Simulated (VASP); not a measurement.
# HC18: relaxation of the atoms with PBE

HC18, a slab with vacuum:

```
CELL_PARAMETERS angstrom
7.39800 0.00000 0.00000
-3.69900 6.40686 0.00000
0.00000 0.00000 12.00000
ATOMIC_POSITIONS crystal
C 0.00000 0.00000 0.08333
C 0.22222 0.11111 0.08333
C 0.00000 0.33333 0.08333
C 0.22222 0.44444 0.08333
C 0.00000 0.66667 0.08333
C 0.22222 0.77778 0.08333
C 0.33333 0.00000 0.08333
C 0.55556 0.11111 0.08333
C 0.33333 0.33333 0.08333
C 0.55556 0.44444 0.08333
C 0.33333 0.66667 0.08333
C 0.55556 0.77778 0.08333
C 0.66667 0.00000 0.08333
C 0.88889 0.11111 0.08333
C 0.66667 0.33333 0.08333
C 0.88889 0.44444 0.08333
C 0.66667 0.66667 0.08333
C 0.88889 0.77778 0.08333
H 0.69570 0.39916 0.16750
```

| Item | Value |
| --- | --- |
| Program | VASP 6.6.1 |
| Task | relaxation of the atoms |
| Functional | PBE |
| Potentials or basis | VASP PAW PBE potentials, release 64 (C, H) |
| Cutoff | 520 eV |
| k mesh | 2 × 2 × 1 |
| Occupations | fermi-dirac, width 0.05 eV |
| Spin | collinear spin |
| Starting moments | [0.0, 0.0, 0.0, 0.0, 0.0, 0.0, 0.0, 0.0, 0.0, 0.0, 0.0, 0.0, 0.0, 0.0, 0.0, 0.0, 0.0, 0.0, 1.0] μB |
| Dipole correction | no |
| Further INCAR settings | LREAL = Auto; ALGO = Normal; EDIFF = 1e-06; IBRION = 2; EDIFFG = -0.03; NSW = 80 |

The energy gained by relaxing is 43.2 meV/atom and the ionic steps are 34. The largest force after relaxing is 0.026 eV/Å. The net moment is 0.00 μB per cell and the valence electrons inside the program's atomic spheres are C 2.65, 2.64, 2.66, 2.63 (each value once); H 0.65.

Forces on the atoms (eV/Å):
```
C    0.002 -0.019  0.010
C    0.009 -0.001  0.009
C   -0.009 -0.012  0.006
C   -0.004 -0.003 -0.015
C   -0.003  0.009 -0.008
C    0.003  0.022 -0.006
C   -0.007 -0.003  0.021
C    0.000  0.025 -0.008
C    0.018 -0.007  0.008
C   -0.006 -0.007 -0.013
C    0.003 -0.010 -0.005
C   -0.009  0.023 -0.007
C    0.007 -0.008  0.023
C   -0.013  0.010  0.008
C    0.001 -0.004  0.008
C    0.004 -0.010 -0.016
C    0.004  0.002 -0.008
C    0.003  0.000 -0.013
H    0.000 -0.008  0.005
```

The path:
| step | energy change (eV) | largest force (eV/Å) | pressure (GPa) |
| --- | --- | --- | --- |
| 1 | 0.0000 | 2.8732 | 1.35 |
| 2 | 0.4301 | 5.3585 | 1.54 |
| 3 | -0.2223 | 1.3759 | 1.27 |
| 4 | -0.3032 | 1.7935 | 1.23 |
| 5 | -0.3470 | 1.0713 | 1.23 |
| 6 | -0.4968 | 0.8838 | 1.18 |
| 7 | -0.5032 | 0.8353 | 1.16 |
| 8 | -0.5969 | 0.9362 | 1.01 |
| 9 | -0.5978 | 0.7974 | 1.02 |
| 10 | -0.6517 | 0.7460 | 0.95 |
| 11 | -0.6533 | 0.6136 | 0.96 |
| 12 | -0.7103 | 0.4467 | 0.92 |
| 13 | -0.7132 | 0.5379 | 0.91 |
| 14 | -0.7427 | 0.4562 | 0.93 |
| 15 | -0.7432 | 0.4814 | 0.94 |
| 16 | -0.7717 | 0.3741 | 0.94 |
| 17 | -0.7743 | 0.3834 | 0.94 |
| 18 | -0.7931 | 0.2251 | 0.86 |
| 19 | -0.7932 | 0.2281 | 0.86 |
| 20 | -0.7999 | 0.2497 | 0.83 |
| 21 | -0.8000 | 0.2563 | 0.83 |
| 22 | -0.8067 | 0.1499 | 0.82 |
| 23 | -0.8088 | 0.2429 | 0.81 |
| 24 | -0.8139 | 0.2067 | 0.78 |
| 25 | -0.8147 | 0.1985 | 0.77 |
| 26 | -0.8177 | 0.1247 | 0.73 |
| 27 | -0.8178 | 0.1004 | 0.74 |
| 28 | -0.8192 | 0.0932 | 0.72 |
| 29 | -0.8192 | 0.0994 | 0.72 |
| 30 | -0.8199 | 0.0486 | 0.71 |
| 31 | -0.8200 | 0.0567 | 0.71 |
| 32 | -0.8203 | 0.0359 | 0.70 |
| 33 | -0.8203 | 0.0357 | 0.70 |
| 34 | -0.8205 | 0.0262 | 0.69 |

Final structure:
```yaml
crystal:
  lattice:
    - [7.39800, 0.00000, 0.00000]
    - [-3.69900, 6.40686, 0.00000]
    - [0.00000, 0.00000, 12.00000]
  atoms:
    - { symbol: C, position: [0.00159, 0.00355, 0.08092] }
    - { symbol: C, position: [0.22371, 0.11464, 0.08107] }
    - { symbol: C, position: [0.00229, 0.33796, 0.07916] }
    - { symbol: C, position: [0.22411, 0.44862, 0.07490] }
    - { symbol: C, position: [0.00217, 0.66965, 0.07940] }
    - { symbol: C, position: [0.22405, 0.78091, 0.07473] }
    - { symbol: C, position: [0.33527, 0.00275, 0.07880] }
    - { symbol: C, position: [0.55457, 0.10955, 0.08403] }
    - { symbol: C, position: [0.33524, 0.33796, 0.07909] }
    - { symbol: C, position: [0.55461, 0.45041, 0.08441] }
    - { symbol: C, position: [0.33491, 0.67022, 0.07394] }
    - { symbol: C, position: [0.55648, 0.78092, 0.07469] }
    - { symbol: C, position: [0.66709, 0.00278, 0.07879] }
    - { symbol: C, position: [0.89054, 0.11462, 0.08109] }
    - { symbol: C, position: [0.66812, 0.33669, 0.11152] }
    - { symbol: C, position: [0.89538, 0.45041, 0.08449] }
    - { symbol: C, position: [0.66709, 0.66966, 0.07934] }
    - { symbol: C, position: [0.89048, 0.78133, 0.08157] }
    - { symbol: H, position: [0.66800, 0.33655, 0.20558] }
```

Levels at points of the mesh, in eV from the Fermi level:
Spin up:
```tsv
k point	band 32	band 33	band 34	band 35	band 36	band 37	band 38	band 39	band 40	band 41
(0.00, 0.00, 0.00)	-4.56	-3.05	-3.05	-1.89	-0.03	-0.02	-0.02	2.14	3.15	4.05
(0.50, 0.00, 0.00)	-4.11	-2.68	-2.67	-2.65	-2.44	0.02	1.82	2.45	2.49	2.50
(0.00, 0.50, 0.00)	-4.11	-2.68	-2.67	-2.65	-2.44	0.02	1.82	2.46	2.49	2.50
(0.50, 0.50, 0.00)	-4.11	-2.68	-2.67	-2.65	-2.44	0.02	1.82	2.45	2.49	2.50
```
Spin down:
| k point | band 33 | band 34 | band 35 | band 36 | band 37 | band 38 | band 39 | band 40 |
| --- | --- | --- | --- | --- | --- | --- | --- | --- |
| (0.00, 0.00, 0.00) | -3.05 | -3.05 | -1.89 | -0.03 | -0.02 | -0.02 | 2.14 | 3.15 |
| (0.50, 0.00, 0.00) | -2.68 | -2.67 | -2.65 | -2.44 | 0.02 | 1.82 | 2.45 | 2.49 |
| (0.00, 0.50, 0.00) | -2.68 | -2.67 | -2.65 | -2.44 | 0.02 | 1.82 | 2.46 | 2.49 |
| (0.50, 0.50, 0.00) | -2.68 | -2.67 | -2.65 | -2.44 | 0.02 | 1.82 | 2.45 | 2.49 |

It took 48 min on 4 MPI ranks on Intel(R) Xeon(R) Platinum 8488C (Sapphire Rapids), on a shared host, peak memory 0.35 GiB a rank.

Caveat: the k points lie up to 0.49 Å⁻¹ apart; there is no dipole correction, which matters where the two faces differ.
